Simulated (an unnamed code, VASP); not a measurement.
# One calculation of MgSi4, two programs

Contents of INCAR:

```
ALGO     = Normal         # electronic algorithm
EDIFF    = 1E-6           # SCF threshold, eV
ENCUT    = 600            # plane-wave cutoff, eV
GGA      = PE             # functional
GGA_COMPAT= F            
ISIF     = 2              # what is computed and relaxed
ISMEAR   = 0              # smearing method
LASPH    = T              # aspherical terms in the spheres
LCHARG   = F              # write CHGCAR
LREAL    = F              # projectors in reciprocal space
LWAVE    = F              # write WAVECAR
NBANDS   = 17             # bands
NELM     = 120            # most SCF steps
PREC     = Accurate       # precision mode
SIGMA    = 0.148          # smearing width, eV
```

File KPOINTS:

```
k-points
0
Gamma
  4 4 6
```

File POSCAR:

```
MgSi4
1.0
    1.4544680000      3.3708130000      3.1168740000
    1.4544680000     -3.3708130000      3.1168740000
    2.0017620000      0.0000000000     -3.1168740000
Si Mg
4 1
Direct
    0.5427000000      0.8569000000      0.2029000000
    0.1431000000      0.4573000000      0.7971000000
    0.4573000000      0.1431000000      0.7971000000
    0.8569000000      0.5427000000      0.2029000000
    0.0000000000      0.0000000000      0.0000000000
```

Input for the unnamed code:

```yaml
crystal:
  lattice:
    - [1.454468, 3.370813, 3.116874]
    - [1.454468, -3.370813, 3.116874]
    - [2.001762, 0.0, -3.116874]
  atoms:
    - { symbol: Si, position: [0.5427, 0.8569, 0.2029] }
    - { symbol: Si, position: [0.1431, 0.4573, 0.7971] }
    - { symbol: Si, position: [0.4573, 0.1431, 0.7971] }
    - { symbol: Si, position: [0.8569, 0.5427, 0.2029] }
    - { symbol: Mg, position: [0.0, 0.0, 0.0] }
  symmetry: { tolerance: 0.0003 }
kpoints:
  mp_grid: { grid: [4, 4, 6], shift: [0, 0, 0] }
scf:
  occupations: { method: gaussian, width: 0.148 }
  eigensolver: { kind: davidson }
hamiltonian:
  pseudopotentials: { kind: paw }
  xc: pbe
basis:
  ecutwfc: 420
output:
  forces: true
  stress: true
  eigenvalues: true
```

Alike in both runs: task single point; functional PBE; k mesh 4 × 4 × 6; occupations gaussian, width 0.148 eV; no spin polarisation.

|  | VASP | unnamed code |
| --- | --- | --- |
| version | VASP 6.6.1 | unnamed code |
| potentials or method | VASP PAW PBE potentials, release 64 (Si, Mg), cutoff 600 eV | PAW plane waves |
| valence electrons in the cell | 18 | 26 |

|  | VASP | unnamed code | unnamed code less VASP |
| --- | --- | --- | --- |
| gap on the k mesh at the Fermi level (eV) | none | none | - |
| rms of the force components (eV/Å) | 1.203 | 1.210 | +0.0069 |

Atom by atom the forces differ by 0.007 eV/Å (rms over components). A gap of «none» marks a metal or a gap that the smearing closes. With one functional, cell and mesh, what is left measures potentials, basis and numerics. VASP's potentials hold 18 valence electrons a cell and the unnamed code's 26, so a difference there can come from the potentials and not from the codes.

Cost of the runs:

|  | unnamed code | VASP |
| --- | --- | --- |
| wall time | 2.9 s | not given |
| run on | 1 thread | 1 core |
| processor | Arm Neoverse V2 | Intel Xeon Platinum 8375C (Ice Lake) |
| launch command | `dft run input.yaml --threads 1 --pin off --max-ram 2560MiB --backend cpu --events-out ev --progress --plain --runs-dir out` | `mpirun -np 1 vasp_std > vasp.out` |

Each time is that of a single run on a shared host, so it is rough. A time includes anything else that the run computed. The unnamed code was a development build.
